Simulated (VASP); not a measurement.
# Ca2C (I4/mmm) in VASP: single point with PBE

Aim: the single point of Ca2C with PBE.

Program: VASP 6.6.1. These are calculated values, not measurements. Logs are shortened: lines on timing, memory, paths and dates and some standing lists are left out, and cuts for length are marked.

**1. The cell of the first run**

The structure is tetragonal, space group I4/mmm (No. 139). The conventional cell has a = 4.319 Å, b = 4.319 Å, c = 6.279 Å, α = 90.00°, β = 90.00°, γ = 90.00°. C (site symmetry 4/mmm) has 8 Ca at 2.67 Å within 3.5 Å. Ca (site symmetry -4m2) has 4 C at 2.67 Å and 6 Ca at 3.05 to 3.14 Å within 3.5 Å.

**2. Single point, PBE (epitaxial xy strain -2.4%)**

The input, INCAR:

```
ALGO = Normal ; EDIFF = 1E-6
ENCUT = 600 ; GGA = PE
GGA_COMPAT = False ; ISIF = 2
ISMEAR = -1 ; LASPH = True
LCHARG = False ; LREAL = False
LWAVE = False ; NBANDS = 19
NELM = 120 ; PREC = Accurate
SIGMA = 0.02
```

The input, KPOINTS:

```
k-points
0
Gamma
  8 8 8
```

The input, POSCAR:

```
Ca2C
1.0
    0.0000000000      3.0541201813      3.1395885182
    3.0541201813      0.0000000000      3.1395885182
    3.0541201813      3.0541201813      0.0000000000
C Ca
1 2
Direct
    0.0000000000      0.0000000000      0.0000000000
    0.2500000000      0.2500000000      0.2500000000
    0.7500000000      0.7500000000      0.7500000000
```

Potentials or basis: VASP PAW PBE potentials, release 64 (C, Ca_sv).

Launch:

```
$ cat potpaw_PBE.64/C/POTCAR potpaw_PBE.64/Ca_sv/POTCAR > POTCAR
$ mpirun -np 1 vasp_std > vasp.out
```

OUTCAR:

```text
EDIFF = 1E-6
   ENCUT = 600
   GGA = PE
   ISIF = 2
   ISMEAR = -1
   LASPH = True
   LREAL = False
   NELM = 120
   PREC = Accurate

 ion  position               nearest neighbor table
   1  0.000  0.000  0.000-
   2  0.250  0.250  0.250-   3 3.05   3 3.05   3 3.05   3 3.05   3 3.14   3 3.14
   3  0.750  0.750  0.750-   2 3.05   2 3.05   2 3.05   2 3.05   2 3.14   2 3.14

  LATTYP: Found a body centered tetragonal cell.
 ALAT       =     4.3191781815
 C/A-ratio  =     1.4537897657

  Lattice vectors:

 A1 = (  -3.0541201813,   0.0000000000,   3.1395885182)
 A2 = (   3.0541201813,   0.0000000000,   3.1395885182)
 A3 = (   0.0000000000,   3.0541201813,  -3.1395885182)

Analysis of symmetry for initial positions (statically):
=====================================================================
 Subroutine PRICEL returns:
 Original cell was already a primitive cell.

 Routine SETGRP: Setting up the symmetry group for a
 body centered tetragonal supercell.

 Subroutine GETGRP returns: Found 16 space group operations
 (whereof 16 operations were pure point group operations)
 out of a pool of 16 trial point group operations.

The static configuration has the point symmetry D_4h.

Analysis of symmetry for dynamics (positions and initial velocities):
=====================================================================
 Subroutine PRICEL returns:
 Original cell was already a primitive cell.

 Routine SETGRP: Setting up the symmetry group for a
 body centered tetragonal supercell.

 Subroutine GETGRP returns: Found 16 space group operations
 (whereof 16 operations were pure point group operations)
 out of a pool of 16 trial point group operations.

The dynamic configuration has the point symmetry D_4h.

 Subroutine INISYM returns: Found 16 space group operations
 (whereof 16 operations are pure point group operations),
 and found     1 'primitive' translations

----------------------------------------------------------------------------------------

                                     Primitive cell

  volume of cell :      58.5700

  direct lattice vectors                    reciprocal lattice vectors
     0.000000000  3.054120181  3.139588518    -0.163713269  0.163713269  0.159256539
     3.054120181  0.000000000  3.139588518     0.163713269 -0.163713269  0.159256539
     3.054120181  3.054120181  0.000000000     0.163713269  0.163713269 -0.159256539

  length of vectors
     4.380030382  4.380030382  4.319178182     0.281010167  0.281010167  0.281010167

  position of ions in fractional coordinates (direct lattice)
     0.000000000  0.000000000  0.000000000
     0.250000000  0.250000000  0.250000000
     0.750000000  0.750000000  0.750000000

  ion indices of the primitive-cell ions
   primitive index   ion index
                 1           1
                 2           2
                 3           3

----------------------------------------------------------------------------------------

 KPOINTS: k-points

Automatic generation of k-mesh.
 Grid dimensions read from file:
 generate k-points for:    8    8    8

 Generating k-lattice:

  Cartesian coordinates                     Fractional coordinates (reciprocal lattice)
    -0.020464159  0.020464159  0.019907067     0.125000000  0.000000000  0.000000000
     0.020464159 -0.020464159  0.019907067     0.000000000  0.125000000  0.000000000
     0.020464159  0.020464159 -0.019907067     0.000000000  0.000000000  0.125000000

  Length of vectors
     0.035126271  0.035126271  0.035126271

  Shift w.r.t. Gamma in fractional coordinates (k-lattice)
     0.000000000  0.000000000  0.000000000

 Subroutine IBZKPT returns following result:
 ===========================================

 Found     59 irreducible k-points:

 Following reciprocal coordinates:
            Coordinates               Weight
  0.000000  0.000000  0.000000      1.000000
  0.125000  0.000000  0.000000      8.000000
  0.250000  0.000000  0.000000      8.000000
  0.375000  0.000000  0.000000      8.000000
  0.500000  0.000000  0.000000      4.000000
  0.125000  0.125000  0.000000      2.000000
[... 16 lines left out ...]
  0.250000  0.000000  0.125000     16.000000
  0.375000  0.000000  0.125000     16.000000
 [... further k-points ...]
   k-points           NKPTS =     59   k-points in BZ     NKDIM =     59   number of bands    NBANDS=     19
   number of dos      NEDOS =    301   number of ions     NIONS =      3
   total plane-waves  NPLWV =  46656
   dimension x,y,z NGX =    36 NGY =   36 NGZ =   36
   dimension x,y,z NGXF=    72 NGYF=   72 NGZF=   72
   ions per type =               1   2
   NGX,Y,Z   is equivalent  to a cutoff of  13.66, 13.66, 13.86 a.u.
   NGXF,Y,Z  is equivalent  to a cutoff of  27.33, 27.33, 27.71 a.u.
 SYSTEM =  unknown system
   PREC   = accura    normal or accurate (medium, high low for compatibility)
   ISTART =      0    job   : 0-new  1-cont  2-samecut
   ICHARG =      2    charge: 1-file 2-atom 10-const
   ISPIN  =      1    spin polarized calculation?
   LNONCOLLINEAR =      F non collinear calculations
   LSORBIT =      F    spin-orbit coupling
   LASPH  =      T    aspherical Exc in radial PAW
   ENCUT  =  600.0 eV  44.10 Ry    6.64 a.u.   8.75  8.75  8.63*2*pi/ulx,y,z
   NELM   =    120;   NELMIN=  2; NELMDL= -5     # of ELM steps
   EDIFF  = 0.1E-05   stopping-criterion for ELM
   LREAL  =      F    real-space projection
   EDIFFG = 0.1E-04   stopping-criterion for IOM
   NSW    =      0    number of steps for IOM
   IBRION =     -1    ionic relax: 0-MD 1-quasi-New 2-CG
   NFREE  =      0    steps in history (QN), initial steepest desc. (CG)
   ISIF   =      2    stress and relaxation
   ISYM   =      2    0-nonsym 1-usesym 2-fastsym
   POTIM  = 0.5000    time-step for ionic-motion
   TEBEG  =    0.0;   TEEND  =   0.0 temperature during run
   PSTRESS=    0.0 pullay stress
   NELECT =      24.0000    total number of electrons
   NUPDOWN=      -1.0000    fix difference up-down
   EMIN   =  10.00;   EMAX   =-10.00  energy-range for DOS
   EFERMI =   0.00;   METHOD = LEGACY
   ISMEAR =    -1;   SIGMA  =   0.02  broadening in eV -4-tet -1-fermi 0-gaus
   EFERMI_NEDOS =   21; number of points for ismear=-14 and -15
   IALGO  =     38    algorithm
   IMIX   =      4    mixing-type and parameters
     AMIX     =   0.40;   BMIX     =  1.00
     AMIX_MAG =   1.60;   BMIX_MAG =  1.00
  volume/ion in A,a.u.               =      19.52       131.75
  Fermi-wavevector in a.u.,A,eV,Ry     =   1.215963  2.297836 20.117102  1.478565
  Thomas-Fermi vector in A             =   2.351332
   LORBIT       =      0    0 simple, 1 ext, 2 COOP (PROOUT), +10 PAW based schemes
   GGA     = PE    functional components
   LHFCALC =     F    Hartree Fock is set to
   AEXX    =    0.0000 exact exchange contribution
   IVDW    =     0    specifies the selected vdW correction
   LEPSILON=     F    determine dielectric tensor
   LRPA    =     F    only Hartree local field effects (RPA)
 non-spin polarized calculation
  energy-cutoff  :      600.00
  volume of cell :       58.57
 maximum number of plane-waves:      1968
   NGX = 17   NGY = 17   NGZ = 17

 number of electron      24.0000001 magnetization

 Free energy of the ion-electron system (eV)
  ---------------------------------------------------
  ext. energy  EPLUGINS =         0.00000000
  ---------------------------------------------------
  free energy    TOTEN  =       -12.01073423 eV

  energy without entropy =      -12.01054606  energy(sigma->0) =      -12.01064015

 E-fermi :   3.6075     XC(G=0):  -9.6670

 val. band max:        3.5984995423   @ k =   0.5000   0.5000   0.0000
 cond. band min:       3.7214164488   @ k =   0.5000   0.0000   0.5000
 fundamental gap:      0.1229169065
 Fermi energy:         3.6075479409

 k-point     1 :       0.0000    0.0000    0.0000
  band No.  band energies     occupation
      1     -36.7075      2.00000
      2     -36.4531      2.00000
      3     -17.9370      2.00000
      4     -17.9370      2.00000
      5     -17.8045      2.00000
      6     -17.4202      2.00000
[... 11 lines left out ...]
     18       9.6264      0.00000
     19      10.2570      0.00000

 k-point     2 :       0.1250    0.0000    0.0000
  band No.  band energies     occupation
      1     -36.6974      2.00000
      2     -36.4624      2.00000
      3     -17.9234      2.00000
      4     -17.9187      2.00000
      5     -17.7942      2.00000
      6     -17.4414      2.00000
[... 11 lines left out ...]
     18       9.3613      0.00000
     19      10.4188      0.00000

 k-point     3 :       0.2500    0.0000    0.0000
  band No.  band energies     occupation
      1     -36.6689      2.00000
      2     -36.4890      2.00000
      3     -17.8830      2.00000
      4     -17.8655      2.00000
      5     -17.7628      2.00000
      6     -17.5125      2.00000
[... 11 lines left out ...]
     18       8.8289      0.00000
     19       9.6941      0.00000

 k-point     4 :       0.3750    0.0000    0.0000
  band No.  band energies     occupation
      1     -36.6267      2.00000
      2     -36.5293      2.00000
      3     -17.8172      2.00000
      4     -17.7829      2.00000
      5     -17.7101      2.00000
      6     -17.6188      2.00000
[... 407 lines left out ...]
     18       9.2790      0.00000
     19       9.9711      0.00000

 k-point    23 :       0.2500    0.0000    0.1250
  band No.  band energies     occupation
      1     -36.6713      2.00000
      2     -36.4865      2.00000
      3     -17.9551      2.00000
      4     -17.8276      2.00000
      5     -17.7425      2.00000
      6     -17.6395      2.00000
[... 11 lines left out ...]
     18       8.8967      0.00000
     19       9.3880      0.00000

 k-point    24 :       0.3750    0.0000    0.1250
  band No.  band energies     occupation
      1     -36.6350      2.00000
      2     -36.5208      2.00000
      3     -17.9182      2.00000
      4     -17.8066      2.00000
      5     -17.7704      2.00000
      6     -17.6327      2.00000
[... 11 lines left out ...]
     18       8.4979      0.00000
     19       9.1713      0.00000

 [... further k-points ...]

------------------------ aborting loop because EDIFF is reached ----------------------------------------

  FORCE on cell =-STRESS in cart. coord.  units (eV):
  Direction    XX          YY          ZZ          XY          YZ          ZX
  --------------------------------------------------------------------------------------
  -------------------------------------------------------------------------------------
  Total        1.8099273      1.8099273      0.3927605      0.0000000      0.0000000     -0.0000000
  in kB       49.5104335     49.5104335     10.7439369      0.0000000      0.0000000     -0.0000000
  external PRESSURE =      36.5882680 kB  Pullay stress =       0.0000000 kB

 VOLUME and BASIS-vectors are now :
 -----------------------------------------------------------------------------
  energy-cutoff  :      600.00
  volume of cell :       58.57
      direct lattice vectors                 reciprocal lattice vectors
     0.000000000  3.054120181  3.139588518    -0.163713269  0.163713269  0.159256539
     3.054120181  0.000000000  3.139588518     0.163713269 -0.163713269  0.159256539
     3.054120181  3.054120181  0.000000000     0.163713269  0.163713269 -0.159256539

 POSITION                                       TOTAL-FORCE (eV/Angst)
 -----------------------------------------------------------------------------------
      0.00000      0.00000      0.00000         0.000000      0.000000      0.000000
      1.52706      1.52706      1.56979        -0.000000     -0.000000      0.000000
      4.58118      4.58118      4.70938         0.000000      0.000000     -0.000000
 -----------------------------------------------------------------------------------
    total drift:                                0.000000      0.000000      0.000000

  FREE ENERGIE OF THE ION-ELECTRON SYSTEM (eV)
  ---------------------------------------------------
  free  energy   TOTEN  =       -12.0107342332 eV

  energy  without entropy=      -12.0105460648  energy(sigma->0) =      -12.01064015
```

Run time: 91 s. Hardware: 1 thread of Intel Xeon 8481C, shared host; peak memory 0.25 GiB.

What came out:

```
Free energy            : -12.0107 eV
Pressure               : 3.7 GPa
Band gap on the k mesh : 0.01 eV
```

Caveat: the cell differs from its parent crystal (epitaxial xy strain -2.4%); the cell stands under pressure; the smearing spreads over this small gap; the structure was generated, so it needn't be the stable form of Ca2C; semilocal functionals underestimate gaps, and a narrow one can read as zero. A k mesh can miss the band edges.

The gap in the log of VASP goes by the Fermi energy; the results here count the filled bands.